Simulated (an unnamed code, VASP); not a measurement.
## MoS2 in VASP and in the unnamed code

The input POSCAR:

```
MoS2
1.0
    3.2045863278      0.0000000000      0.0000000000
   -1.6022931639      2.7752531685      0.0000000000
    0.0000000000      0.0000000000     24.5200000000
S Mo
2 1
Direct
    0.6666666667      0.3333333333      0.3082554543
    0.6666666667      0.3333333333      0.4343359516
    0.3333333333      0.6666666667      0.3712788929
```

INCAR.step1

```
ALGO     = Normal         # electronic algorithm
DIPOL    = 0.5 0.5 0.371
EDIFF    = 1E-5           # SCF threshold, eV
ENCUT    = 400            # plane-wave cutoff, eV
GGA      = PE             # functional
GGA_COMPAT= F            
IDIPOL   = 3            
ISIF     = 2              # what is computed and relaxed
ISMEAR   = 0              # smearing method
LASPH    = T              # aspherical terms in the spheres
LCHARG   = F              # write CHGCAR
LDIPOL   = T            
LREAL    = F              # projectors in reciprocal space
LWAVE    = T              # write WAVECAR
NBANDS   = 20             # bands
NELM     = 120            # most SCF steps
NELMDL   = -8           
PREC     = Accurate       # precision mode
SIGMA    = 0.04           # smearing width, eV
```

INCAR.step2

```
ALGO     = Normal         # electronic algorithm
DIPOL    = 0.5 0.5 0.371
EDIFF    = 1E-6           # SCF threshold, eV
ENCUT    = 400            # plane-wave cutoff, eV
GGA      = PE             # functional
GGA_COMPAT= F            
HFSCREEN = 0.2079         # screening, 1/A
IDIPOL   = 3            
ISIF     = 2              # what is computed and relaxed
ISMEAR   = 0              # smearing method
ISTART   = 1            
LASPH    = T              # aspherical terms in the spheres
LCHARG   = F              # write CHGCAR
LDIPOL   = T            
LHFCALC  = T              # exact exchange
LREAL    = F              # projectors in reciprocal space
LWAVE    = F              # write WAVECAR
NBANDS   = 20             # bands
NELM     = 120            # most SCF steps
PREC     = Accurate       # precision mode
PRECFOCK = Normal       
SIGMA    = 0.04           # smearing width, eV
```

File KPOINTS:

```
k-points
0
Gamma
  6 6 1
```

Input for the unnamed code:

```yaml
crystal:
  lattice:
    - [3.2045863062, 0.0, 0.0]
    - [-1.6022931531, 2.7752531498, 0.0]
    - [0.0, 0.0, 24.52]
  atoms:
    - { symbol: S, position: [0.6666666667, 0.3333333333, 0.3082554476] }
    - { symbol: Mo, position: [0.3333333333, 0.6666666667, 0.3712788866] }
    - { symbol: S, position: [0.6666666667, 0.3333333333, 0.4343359458] }
basis:
  ecutwfc: 420
kpoints:
  mp_grid: { grid: [6, 6, 1] }
hamiltonian:
  xc: hse06
  pseudopotentials: { kind: paw, paw: { folder: soft_1 } }
scf:
  occupations: { method: gaussian, width: 0.04 }
  n_extra_bands: 7
  max_iter: 160
output:
  eigenvalues: true
  write_density: true
  write_potential: true
  elf: true
  volumetric_format: npy
efield:
  axis: 3
  dipole_correction: true
```

Alike in both runs: task single point; functional HSE06; k mesh 6 × 6 × 1; occupations gaussian, width 0.04 eV; no spin polarisation.

|  | VASP | unnamed code |
| --- | --- | --- |
| version | VASP 6.6.1 | unnamed code |
| potentials or method | VASP PAW PBE potentials, release 64 (S, Mo_sv), cutoff 400 eV | scalar-relativistic, plane waves, PAW |
| valence electrons in the cell | 26 | 26 |

VASP gave:

* gap on the k mesh at the Fermi level (eV): 1.95
* least direct gap on the mesh (eV): 2.03

Question: Which values does the unnamed code return?

Answer: gap on the k mesh at the Fermi level (eV): 1.93; least direct gap on the mesh (eV): 2.03.

With one functional, cell and mesh, what is left measures potentials, basis and numerics. The unnamed code's warnings: xc potential rough in thin density.

Cost of the runs:

- unnamed code: 42 s of wall time on 2 threads of an Intel Xeon Platinum 8259CL (Skylake/Cascade Lake), started by `dft run input.yaml --threads 2 --pin off --max-ram 5120MiB --backend cpu --events-out ev --progress --plain --runs-dir out`.

Each time is that of a single run on a shared host, so it is rough. A run may also have computed things that aren't shown. The unnamed code was a development build. These times show the scale of the cost.
